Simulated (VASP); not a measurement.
NaYbF3:

```
Na Yb F
1.0
     4.06993    0.00000    0.00000
     0.00000    4.06993    0.00000
     0.00000    0.00000    4.06993
Na Yb F
1 1 3
Cartesian
  2.0350 2.0350 2.0350
  0.0000 0.0000 0.0000
  0.0000 2.0350 2.0350
  2.0350 0.0000 2.0350
  2.0350 2.0350 0.0000
```

The cell was generated, and may not be a known phase.

* Program: VASP 6.6.1
* Task: relaxation of cell and atoms
* Functional: PBE
* Potentials or basis: VASP PAW PBE potentials, release 64 (Na_pv, Yb, F)
* Cutoff: 600 eV
* k mesh: 10 × 10 × 10
* Occupations: gaussian, width 0.1 eV
* Spin: no spin polarisation

At the start: pressure 2.2 GPa; volume 13.48 Å³/atom.

Task: Where does the relaxation end?

Result: Over 4 steps the energy falls by 3.3 meV/atom and the volume is 13.97 Å³/atom (+3.6 %); space group Pm-3m (No. 221, to 0.1 Å) before and after.

Step by step:
| step | energy change (eV) | largest force (eV/Å) | pressure (GPa) | volume (Å³) |
| --- | --- | --- | --- | --- |
| 1 | 0.0000 | 0.0000 | 2.20 | 67.42 |
| 2 | -0.0158 | 0.0000 | 0.74 | 69.24 |
| 3 | -0.0163 | 0.0000 | -0.45 | 70.20 |
| 4 | -0.0167 | 0.0000 | 0.01 | 69.83 |

Final structure:
```
Na Yb F
1.0
     4.11803    0.00000    0.00000
     0.00000    4.11803    0.00000
     0.00000    0.00000    4.11803
Na Yb F
1 1 3
Direct
  0.50000 0.50000 0.50000
  0.00000 0.00000 0.00000
  0.00000 0.50000 0.50000
  0.50000 0.00000 0.50000
  0.50000 0.50000 0.00000
```

Timing: the PBE cell relaxation behind this (5 atoms in its input) took 7 min on one MPI rank of Intel Xeon 6975P-C (Granite Rapids). Launch command: `mpirun -np 1 vasp_std > vasp.out`. The host was shared with other jobs, which can slow a run.
